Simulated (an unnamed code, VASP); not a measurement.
**CsN2: VASP beside the unnamed code**

Contents of INCAR:

```
SYSTEM = CsN2
PREC = Accurate ; ENCUT = 600
EDIFF = 1E-6 ; ISMEAR = 0
SIGMA = 0.1 ; LREAL = .False.
LASPH = .True. ; NELM = 150
ALGO = Normal ; ISIF = 3
LWAVE = .False. ; LCHARG = .False.
ISPIN = 2 ; MAGMOM = 0.2 2.49 2.49
LORBIT = 11 ; GGA = PE
IBRION = 2 ; NSW = 90
EDIFFG = -0.04
```

The input KPOINTS:

```
regular mesh
0
Gamma
  6 6 6
  0 0 0
```

POSCAR

```
CsN2
1.0
   -1.8023124826      1.8023124826      4.4212978088
    1.8023124826     -1.8023124826      4.4212978088
    1.8023124826      1.8023124826     -4.4212978088
Cs N
1 2
Direct
    0.0000000000      0.0000000000      0.0000000000
    0.6650000000      0.6650000000      0.0000000000
    0.3350000000      0.3350000000      0.0000000000
```

Input for the unnamed code:

```yaml
crystal:
  lattice:
    - [-1.8023124826, 1.8023124826, 4.4212978088]
    - [1.8023124826, -1.8023124826, 4.4212978088]
    - [1.8023124826, 1.8023124826, -4.4212978088]
  atoms:
    - { symbol: Cs, position: [0.0, 0.0, 0.0], spin: 0.2 }
    - { symbol: "N", position: [0.665, 0.665, 0.0], spin: 2.49 }
    - { symbol: "N", position: [0.335, 0.335, 0.0], spin: 2.49 }
basis:
  ecutwfc: 420
kpoints:
  mp_grid: { grid: [6, 6, 6] }
hamiltonian:
  xc: pbe
scf:
  occupations: { method: gaussian, width: 0.1 }
  lower_state_search: "off"
output:
  forces: true
  stress: true
  eigenvalues: true
  populations: true
magnetization:
  spin_polarized: true
relax:
  adjacent_minimum: "off"
  f_tol: 0.04
  max_steps: 70
  cell: { stress_tol: 0.4 }
```

Alike in both runs: task relaxation of cell and atoms; functional PBE; k mesh 6 × 6 × 6; occupations gaussian, width 0.1 eV; collinear spin.

```csv
,VASP,unnamed code
version,VASP 6.6.1,unnamed code
potentials or method,"VASP PAW PBE potentials, release 64 (Cs_sv, N), cutoff 600 eV","scalar-relativistic, plane waves, PAW"
valence electrons in the cell,19,19
```

```tsv
	VASP	unnamed code	unnamed code less VASP
gap on the k mesh at the Fermi level, each at its own relaxed structure (eV)	0.10	0.10	+0.003
net moment per atom (μB)	1.67	1.67	0.000
size of the moment on the site where the two differ most (μB)	1.58	2.15	+0.573
relaxed volume (Å³/atom)	27.95	28.11	+0.166
relaxed length of the cell vector where the two differ most in proportion (Å)	5.530	5.530	+0.0002
```

Site moments also hang on the region over which each program counts them.

Neither program's run includes spin-orbit coupling. Noted on VASP's run: the volume moved by over 15 %.

Time and hardware:

|  | VASP | unnamed code |
| --- | --- | --- |
| wall time | not given | 57 s |
| run on | 1 core | 1 thread |
| processor | Intel Xeon 6975P-C (Granite Rapids) | Intel Xeon Platinum 8375C (Ice Lake) |
| launch command | `mpirun -np 1 vasp_std > vasp.out` | `dft run input.yaml --threads 1 --pin off --max-ram 2560MiB --backend cpu --events-out ev --progress --plain --runs-dir out` |

Each time is that of a single run on a shared host, so it is rough. The unnamed code's time covers its whole relaxation, of 14 steps. The unnamed code was a development build.
